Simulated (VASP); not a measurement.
# AlGa3N4 (R3m) in VASP: notebook

AlGa3N4 is run at these levels: LDA; tasks: single point.

All numbers are computed with VASP 6.6.1; they aren't measurements. Logs are shortened: lines on timing, memory, paths and dates and some standing lists are left out, and cuts for length are marked.

## 1. The cell of the first run

Symmetry: R3m, No. 160, trigonal system. Conventional cell: a = 6.678 Å, b = 6.678 Å, c = 7.815 Å, α = 90.00°, β = 90.00°, γ = 120.00°. Within 2.5 Å of Al (site symmetry 3m) lie 4 N at 1.92 to 2.00 Å. Ga (site symmetry m) has 4 N at 1.97 to 2.05 Å within 2.6 Å. Within 2.6 Å of N (site symmetry m) lie 3 Ga at 1.97 to 2.05 Å and 1 Al at 2.00 Å. Within 2.5 Å of N (site symmetry 3m) lie 1 Al at 1.92 Å and 3 Ga at 2.05 Å.

## 2. Single point, LDA (12.58 Å³/atom)

INCAR

```
SYSTEM = AlGa3N4
ALGO = Normal
EDIFF = 1E-6
ENCUT = 520
ISIF = 2
ISMEAR = 0
LASPH = .True.
LCHARG = .False.
LREAL = .False.
LWAVE = .False.
NBANDS = 41
NELM = 80
PREC = Accurate
SIGMA = 0.05
```

KPOINTS

```
k-points
0
Gamma
  6 6 6
  0 0 0
```

POSCAR

```
AlGa3N4
1.0
    4.6522888470     -0.0700479965     -0.0700479965
   -0.0700479965      4.6522888470     -0.0700479965
   -0.0700479965     -0.0700479965      4.6522888470
Al Ga N
1 3 4
Direct
    0.0000000000      0.0000000000      0.0000000000
    0.5000000000      0.5000000000      0.0000000000
    0.5000000000      0.0000000000      0.5000000000
    0.0000000000      0.5000000000      0.5000000000
    0.7548078379      0.7548078379      0.2451921621
    0.7548078379      0.2451921621      0.7548078379
    0.2451921621      0.7548078379      0.7548078379
    0.2451921621      0.2451921621      0.2451921621
```

Potentials or basis: VASP PAW LDA potentials, release 64 (Al, Ga_d, N).

Command:

```console
$ cat potpaw_LDA.64/Al/POTCAR potpaw_LDA.64/Ga_d/POTCAR potpaw_LDA.64/N/POTCAR > POTCAR
$ mpirun -np 1 vasp_std > vasp.out
```

OUTCAR:

```text
SYSTEM = AlGa3N4
   EDIFF = 1E-6
   ENCUT = 520
   ISIF = 2
   ISMEAR = 0
   LASPH = .True.
   LREAL = .False.
   NELM = 80
   PREC = Accurate

 ion  position               nearest neighbor table
   1  0.000  0.000  0.000-   8 1.92   6 2.00   7 2.00   5 2.00
   2  0.500  0.500  0.000-   5 1.97   8 2.05   7 2.05   6 2.05
   3  0.500  0.000  0.500-   6 1.97   8 2.05   7 2.05   5 2.05
   4  0.000  0.500  0.500-   7 1.97   8 2.05   5 2.05   6 2.05
   5  0.755  0.755  0.245-   2 1.97   1 2.00   3 2.05   4 2.05
   6  0.755  0.245  0.755-   3 1.97   1 2.00   2 2.05   4 2.05
   7  0.245  0.755  0.755-   4 1.97   1 2.00   3 2.05   2 2.05
   8  0.245  0.245  0.245-   1 1.92   2 2.05   3 2.05   4 2.05

  LATTYP: Found a trigonal (rhomboedric) cell.
 ALAT       =     4.6533434173
 COS(alpha) =    -0.0298730999

  Lattice vectors:

 A1 = (   4.6522888470,  -0.0700479965,  -0.0700479965)
 A2 = (  -0.0700479965,   4.6522888470,  -0.0700479965)
 A3 = (  -0.0700479965,  -0.0700479965,   4.6522888470)

Analysis of symmetry for initial positions (statically):
=====================================================================
 Subroutine PRICEL returns:
 Original cell was already a primitive cell.

 Routine SETGRP: Setting up the symmetry group for a
 trigonal (rhombohedral) supercell.

 Subroutine GETGRP returns: Found  6 space group operations
 (whereof  6 operations were pure point group operations)
 out of a pool of 12 trial point group operations.

The static configuration has the point symmetry C_3v.

Analysis of symmetry for dynamics (positions and initial velocities):
=====================================================================
 Subroutine PRICEL returns:
 Original cell was already a primitive cell.

 Routine SETGRP: Setting up the symmetry group for a
 trigonal (rhombohedral) supercell.

 Subroutine GETGRP returns: Found  6 space group operations
 (whereof  6 operations were pure point group operations)
 out of a pool of 12 trial point group operations.

The dynamic configuration has the point symmetry C_3v.

 Subroutine INISYM returns: Found  6 space group operations
 (whereof  6 operations are pure point group operations),
 and found     1 'primitive' translations

----------------------------------------------------------------------------------------

                                     Primitive cell

  volume of cell :     100.6240

  direct lattice vectors                    reciprocal lattice vectors
     4.652288847 -0.070047997 -0.070047997     0.215046955  0.003287389  0.003287389
    -0.070047997  4.652288847 -0.070047997     0.003287389  0.215046955  0.003287389
    -0.070047997 -0.070047997  4.652288847     0.003287389  0.003287389  0.215046955

  length of vectors
     4.653343417  4.653343417  4.653343417     0.215097203  0.215097203  0.215097203

  position of ions in fractional coordinates (direct lattice)
     0.000000000  0.000000000  0.000000000
     0.500000000  0.500000000  0.000000000
     0.500000000  0.000000000  0.500000000
     0.000000000  0.500000000  0.500000000
     0.754807838  0.754807838  0.245192162
     0.754807838  0.245192162  0.754807838
     0.245192162  0.754807838  0.754807838
     0.245192162  0.245192162  0.245192162

  ion indices of the primitive-cell ions
   primitive index   ion index
                 1           1
                 2           2
                 3           3
                 4           4
                 5           5
                 6           6
                 7           7
                 8           8

----------------------------------------------------------------------------------------

 KPOINTS: k-points

Automatic generation of k-mesh.
 Grid dimensions read from file:
 generate k-points for:    6    6    6

 Generating k-lattice:

  Cartesian coordinates                     Fractional coordinates (reciprocal lattice)
     0.035841159  0.000547898  0.000547898     0.166666667  0.000000000  0.000000000
     0.000547898  0.035841159  0.000547898     0.000000000  0.166666667  0.000000000
     0.000547898  0.000547898  0.035841159     0.000000000  0.000000000  0.166666667

  Length of vectors
     0.035849534  0.035849534  0.035849534

  Shift w.r.t. Gamma in fractional coordinates (k-lattice)
     0.000000000  0.000000000  0.000000000

 Subroutine IBZKPT returns following result:
 ===========================================

 Found     32 irreducible k-points:

 Following reciprocal coordinates:
            Coordinates               Weight
  0.000000  0.000000  0.000000      1.000000
  0.166667  0.000000  0.000000      6.000000
  0.333333 -0.000000  0.000000      6.000000
  0.500000  0.000000  0.000000      3.000000
  0.166667  0.166667  0.000000      6.000000
  0.333333  0.166667  0.000000     12.000000
[... 16 lines left out ...]
  0.500000  0.500000  0.166667      6.000000
 -0.333333  0.500000  0.166667     12.000000
 [... further k-points ...]
   k-points           NKPTS =     32   k-points in BZ     NKDIM =     32   number of bands    NBANDS=     41
   number of dos      NEDOS =    301   number of ions     NIONS =      8
   total plane-waves  NPLWV =  46656
   dimension x,y,z NGX =    36 NGY =   36 NGZ =   36
   dimension x,y,z NGXF=    72 NGYF=   72 NGZF=   72
   ions per type =               1   3   4
   NGX,Y,Z   is equivalent  to a cutoff of  12.86, 12.86, 12.86 a.u.
   NGXF,Y,Z  is equivalent  to a cutoff of  25.72, 25.72, 25.72 a.u.
 SYSTEM =  AlGa3N4
   PREC   = accura    normal or accurate (medium, high low for compatibility)
   ISTART =      0    job   : 0-new  1-cont  2-samecut
   ICHARG =      2    charge: 1-file 2-atom 10-const
   ISPIN  =      1    spin polarized calculation?
   LNONCOLLINEAR =      F non collinear calculations
   LSORBIT =      F    spin-orbit coupling
   LASPH  =      T    aspherical Exc in radial PAW
   ENCUT  =  520.0 eV  38.22 Ry    6.18 a.u.   8.65  8.65  8.65*2*pi/ulx,y,z
   NELM   =     80;   NELMIN=  2; NELMDL= -5     # of ELM steps
   EDIFF  = 0.1E-05   stopping-criterion for ELM
   LREAL  =      F    real-space projection
   EDIFFG = 0.1E-04   stopping-criterion for IOM
   NSW    =      0    number of steps for IOM
   IBRION =     -1    ionic relax: 0-MD 1-quasi-New 2-CG
   NFREE  =      0    steps in history (QN), initial steepest desc. (CG)
   ISIF   =      2    stress and relaxation
   ISYM   =      2    0-nonsym 1-usesym 2-fastsym
   POTIM  = 0.5000    time-step for ionic-motion
   TEBEG  =    0.0;   TEEND  =   0.0 temperature during run
   PSTRESS=    0.0 pullay stress
   NELECT =      62.0000    total number of electrons
   NUPDOWN=      -1.0000    fix difference up-down
   EMIN   =  10.00;   EMAX   =-10.00  energy-range for DOS
   EFERMI =   0.00;   METHOD = LEGACY
   ISMEAR =     0;   SIGMA  =   0.05  broadening in eV -4-tet -1-fermi 0-gaus
   EFERMI_NEDOS =   21; number of points for ismear=-14 and -15
   IALGO  =     38    algorithm
   IMIX   =      4    mixing-type and parameters
     AMIX     =   0.40;   BMIX     =  1.00
     AMIX_MAG =   1.60;   BMIX_MAG =  1.00
  volume/ion in A,a.u.               =      12.58        84.88
  Fermi-wavevector in a.u.,A,eV,Ry     =   1.393065  2.632512 26.403894  1.940631
  Thomas-Fermi vector in A             =   2.516748
   LORBIT       =      0    0 simple, 1 ext, 2 COOP (PROOUT), +10 PAW based schemes
   GGA     = CA    functional components
   LHFCALC =     F    Hartree Fock is set to
   AEXX    =    0.0000 exact exchange contribution
   IVDW    =     0    specifies the selected vdW correction
   LEPSILON=     F    determine dielectric tensor
   LRPA    =     F    only Hartree local field effects (RPA)
 non-spin polarized calculation
 Gauss-broadening in eV      SIGMA  =   0.05
  energy-cutoff  :      520.00
  volume of cell :      100.62
 maximum number of plane-waves:      2731
 NGX is ok and might be reduce to    36

 number of electron      62.0000009 magnetization

 Free energy of the ion-electron system (eV)
  ---------------------------------------------------
  ext. energy  EPLUGINS =         0.00000000
  ---------------------------------------------------
  free energy    TOTEN  =       -57.06299726 eV

  energy without entropy =      -57.06299726  energy(sigma->0) =      -57.06299726

 E-fermi :   4.3200     XC(G=0): -11.3350

 val. band max:        4.0700650839   @ k =   0.0000   0.0000   0.0000
 cond. band min:       5.4942080774   @ k =   0.0000   0.0000   0.0000
 fundamental gap:      1.4241429935
 Fermi energy:         4.3200108099

 k-point     1 :       0.0000    0.0000    0.0000
  band No.  band energies     occupation
      1     -10.6960      2.00000
      2     -10.1029      2.00000
      3     -10.1029      2.00000
      4     -10.0304      2.00000
      5      -9.2860      2.00000
      6      -9.2824      2.00000
[... 33 lines left out ...]
     40      13.4842      0.00000
     41      14.8315      0.00000

 k-point     2 :       0.1667    0.0000    0.0000
  band No.  band energies     occupation
      1     -10.6147      2.00000
      2     -10.1036      2.00000
      3     -10.1024      2.00000
      4     -10.0287      2.00000
      5      -9.2824      2.00000
      6      -9.2796      2.00000
[... 33 lines left out ...]
     40      13.6977      0.00000
     41      14.5061      0.00000

 k-point     3 :       0.3333   -0.0000    0.0000
  band No.  band energies     occupation
      1     -10.4267      2.00000
      2     -10.1111      2.00000
      3     -10.1014      2.00000
      4     -10.0253      2.00000
      5      -9.2707      2.00000
      6      -9.2679      2.00000
[... 875 lines left out ...]
      2     -10.1207      2.00000
      3     -10.1076      2.00000
      4     -10.0243      2.00000
      5      -9.2795      2.00000
      6      -9.2753      2.00000
[... 33 lines left out ...]
     40      13.2486      0.00000
     41      13.2883      0.00000

 k-point    24 :      -0.3333    0.5000    0.1667
  band No.  band energies     occupation
      1     -10.2726      2.00000
      2     -10.1213      2.00000
      3     -10.1120      2.00000
      4     -10.0223      2.00000
      5      -9.2842      2.00000
      6      -9.2719      2.00000
[... 33 lines left out ...]
     40      13.1679      0.00000
     41      13.4062      0.00000

 [... further k-points ...]

------------------------ aborting loop because EDIFF is reached ----------------------------------------

  FORCE on cell =-STRESS in cart. coord.  units (eV):
  Direction    XX          YY          ZZ          XY          YZ          ZX
  --------------------------------------------------------------------------------------
  -------------------------------------------------------------------------------------
  Total      -13.2123857    -13.2123857    -13.2123857      2.6656197      2.6656197      2.6656197
  in kB     -210.3731197   -210.3731197   -210.3731197     42.4431089     42.4431089     42.4431089
  external PRESSURE =    -210.3731197 kB  Pullay stress =       0.0000000 kB

 VOLUME and BASIS-vectors are now :
 -----------------------------------------------------------------------------
  energy-cutoff  :      520.00
  volume of cell :      100.62
      direct lattice vectors                 reciprocal lattice vectors
     4.652288847 -0.070047997 -0.070047997     0.215046955  0.003287389  0.003287389
    -0.070047997  4.652288847 -0.070047997     0.003287389  0.215046955  0.003287389
    -0.070047997 -0.070047997  4.652288847     0.003287389  0.003287389  0.215046955

 POSITION                                       TOTAL-FORCE (eV/Angst)
 -----------------------------------------------------------------------------------
      0.00000      0.00000      0.00000        -0.122491     -0.122491     -0.122491
      2.29112      2.29112     -0.07005        -0.124054     -0.124054     -0.096325
      2.29112     -0.07005      2.29112        -0.124054     -0.096325     -0.124054
     -0.07005      2.29112      2.29112        -0.096325     -0.124054     -0.124054
      3.44154      3.44154      1.03496         0.131974      0.131974      0.074750
      3.44154      1.03496      3.44154         0.131974      0.074750      0.131974
      1.03496      3.44154      3.44154         0.074750      0.131974      0.131974
      1.10635      1.10635      1.10635         0.128227      0.128227      0.128227
 -----------------------------------------------------------------------------------
    total drift:                                0.000242      0.000242      0.000242

  FREE ENERGIE OF THE ION-ELECTRON SYSTEM (eV)
  ---------------------------------------------------
  free  energy   TOTEN  =       -57.0629972606 eV

  energy  without entropy=      -57.0629972606  energy(sigma->0) =      -57.06299726
```

Wall time 2.6 min (1 thread of Oxide Virtual Turin-like, shared host); peak memory 0.2 GiB.

What came out:

```
Free energy            : -57.0630 eV
Pressure               : -21.0 GPa
Largest force          : 0.222 eV/Å
Band gap on the k mesh : 1.42 eV
```

Forces on the atoms (eV/Å):
```
Al  -0.122 -0.122 -0.122
Ga  -0.124 -0.124 -0.096
Ga  -0.124 -0.096 -0.124
Ga  -0.096 -0.124 -0.124
N    0.132  0.132  0.075
N    0.132  0.075  0.132
N    0.075  0.132  0.132
N    0.128  0.128  0.128
```

Levels at points of the mesh, in eV from the valence-band top:
| k point | band 29 | band 30 | band 31 | band 32 | band 33 | band 34 |
| --- | --- | --- | --- | --- | --- | --- |
| (0.00, 0.00, 0.00) | -0.12 | -0.12 | 0.00 | 1.42 | 3.16 | 3.18 |
| (0.50, 0.00, 0.00) | -1.27 | -1.25 | -1.03 | 4.22 | 4.28 | 5.74 |
| (0.50, 0.50, 0.00) | -0.95 | -0.85 | -0.63 | 5.51 | 5.52 | 5.74 |
| (0.50, 0.50, 0.50) | -0.65 | -0.65 | -0.64 | 3.70 | 4.03 | 4.03 |

Caveat: the cell stands under tension.

## 3. Single point, LDA (12.58 Å³/atom)

INCAR

```
SYSTEM = AlGa3N4
PREC     = Accurate       ! precision mode
ENCUT    = 520            ! plane-wave cutoff, eV
EDIFF    = 1E-7           ! SCF threshold, eV
ISMEAR   = 0              ! smearing method
SIGMA    = 0.05           ! smearing width, eV
LREAL    = .FALSE.        ! projectors in reciprocal space
LASPH    = .TRUE.         ! aspherical terms in the spheres
NELM     = 60             ! most SCF steps
ALGO     = Normal         ! electronic algorithm
ISIF     = 2              ! what is computed and relaxed
LWAVE    = .FALSE.        ! write WAVECAR
LCHARG   = .FALSE.        ! write CHGCAR
NBANDS   = 41             ! bands
```

KPOINTS

```
regular mesh
0
G
  6 6 6
  0 0 0
```

POSCAR, as its differences from that of step 2:

```diff
@@ -2,5 +2,5 @@
 1.0
-    4.6522888470     -0.0700479965     -0.0700479965
-   -0.0700479965      4.6522888470     -0.0700479965
-   -0.0700479965     -0.0700479965      4.6522888470
+    4.6522963993      0.0710099401      0.0710099401
+    0.0710099401      4.6522963993      0.0710099401
+    0.0710099401      0.0710099401      4.6522963993
 Al Ga N
```

Potentials or basis: VASP PAW LDA potentials, release 64 (Al, Ga_d, N).

Command:

```console
$ cat potpaw_LDA.64/Al/POTCAR potpaw_LDA.64/Ga_d/POTCAR potpaw_LDA.64/N/POTCAR > POTCAR
$ mpirun -np 1 vasp_std > vasp.out
```

It took 3 min on 1 thread of Oxide Virtual Turin-like, shared host; peak memory 0.2 GiB.

It converged, with:

- Free energy: -57.0696 eV
- Pressure: -21.1 GPa
- Largest force: 0.120 eV/Å
- Band gap on the k mesh: 1.45 eV

Forces in eV/Å, atoms in the order of the input:
```
Al   0.037  0.037  0.037
Ga   0.034  0.034  0.018
Ga   0.034  0.018  0.034
Ga   0.018  0.034  0.034
N   -0.015 -0.015 -0.023
N   -0.015 -0.023 -0.015
N   -0.023 -0.015 -0.015
N   -0.070 -0.070 -0.070
```

Stress tensor (GPa, compression positive):
```
-21.07  -3.91  -3.91
 -3.91 -21.07  -3.91
 -3.91  -3.91 -21.07
```

Levels at points of the mesh, in eV from the valence-band top:
| k point | band 28 | band 29 | band 30 | band 31 | band 32 | band 33 | band 34 | band 35 |
| --- | --- | --- | --- | --- | --- | --- | --- | --- |
| (0.00, 0.00, 0.00) | -2.05 | -0.16 | 0.00 | 0.00 | 1.45 | 3.18 | 3.18 | 3.23 |
| (0.50, 0.00, 0.00) | -1.46 | -1.25 | -1.22 | -1.00 | 4.24 | 4.30 | 5.75 | 5.80 |
| (0.50, 0.50, 0.00) | -0.94 | -0.92 | -0.83 | -0.60 | 5.54 | 5.54 | 5.76 | 6.74 |
| (0.50, 0.50, 0.50) | -0.77 | -0.72 | -0.56 | -0.56 | 3.84 | 3.84 | 4.15 | 5.31 |

Caveat: the cell stands under tension.

## 4. Single point, LDA (12.58 Å³/atom)

INCAR

```
SYSTEM = AlGa3N4
ALGO = Normal ; EDIFF = 1E-6
ENCUT = 520 ; GGA = CA
ISIF = 2 ; ISMEAR = 0
LASPH = .TRUE. ; LCHARG = .FALSE.
LREAL = .FALSE. ; LWAVE = .FALSE.
NBANDS = 41 ; NELM = 60
PREC = Accurate ; SIGMA = 0.05
```

KPOINTS

```
k-points
0
G
  6 6 6
  0 0 0
```

POSCAR, as its differences from that of step 3:

```diff
@@ -2,5 +2,5 @@
 1.0
-    4.6522963993      0.0710099401      0.0710099401
-    0.0710099401      4.6522963993      0.0710099401
-    0.0710099401      0.0710099401      4.6522963993
+    4.6607123880     -0.2070418120     -0.2070418120
+   -0.2070418120      4.6607123880     -0.2070418120
+   -0.2070418120     -0.2070418120      4.6607123880
 Al Ga N
```

Command:

```console
$ cat potpaw_LDA.64/Al/POTCAR potpaw_LDA.64/Ga_d/POTCAR potpaw_LDA.64/N/POTCAR > POTCAR
$ mpirun -np 1 vasp_std > vasp.out
```

Wall time 2.9 min (1 thread of Oxide Virtual Turin-like, shared host); peak memory 0.2 GiB.

It converged, with:

- Free energy: -56.0410 eV
- Pressure: -17.3 GPa
- Largest force: 1.303 eV/Å
- Band gap on the k mesh: 1.11 eV

Forces in eV/Å, atoms in the order of the input:
```
Al  -0.708 -0.708 -0.708
Ga  -0.722 -0.722 -0.600
Ga  -0.722 -0.600 -0.722
Ga  -0.600 -0.722 -0.722
N    0.716  0.716  0.568
N    0.716  0.568  0.716
N    0.568  0.716  0.716
N    0.752  0.752  0.752
```

Stress tensor (GPa, compression positive):
```
-17.27  13.92  13.92
 13.92 -17.27  13.92
 13.92  13.92 -17.27
```

Levels at points of the mesh, in eV from the valence-band top:
```tsv
k point	band 27	band 28	band 29	band 30	band 31	band 32	band 33	band 34	band 35	band 36
(0.00, 0.00, 0.00)	-1.75	-1.73	-0.25	-0.25	0.00	1.11	2.87	2.87	2.90	5.91
(0.50, 0.00, 0.00)	-2.95	-1.78	-1.58	-1.10	-0.88	3.90	3.98	5.33	5.38	6.71
(0.50, 0.50, 0.00)	-2.66	-1.15	-1.09	-0.77	-0.57	4.92	5.08	5.47	6.35	6.70
(0.50, 0.50, 0.50)	-0.75	-0.75	-0.59	-0.59	-0.55	3.12	4.03	4.03	5.22	7.72
```

Caveat: the cell stands under tension; forces of over 1 eV/Å act on the atoms, so gaps and moduli don't describe the material at rest.

[end of part 1 of 2]
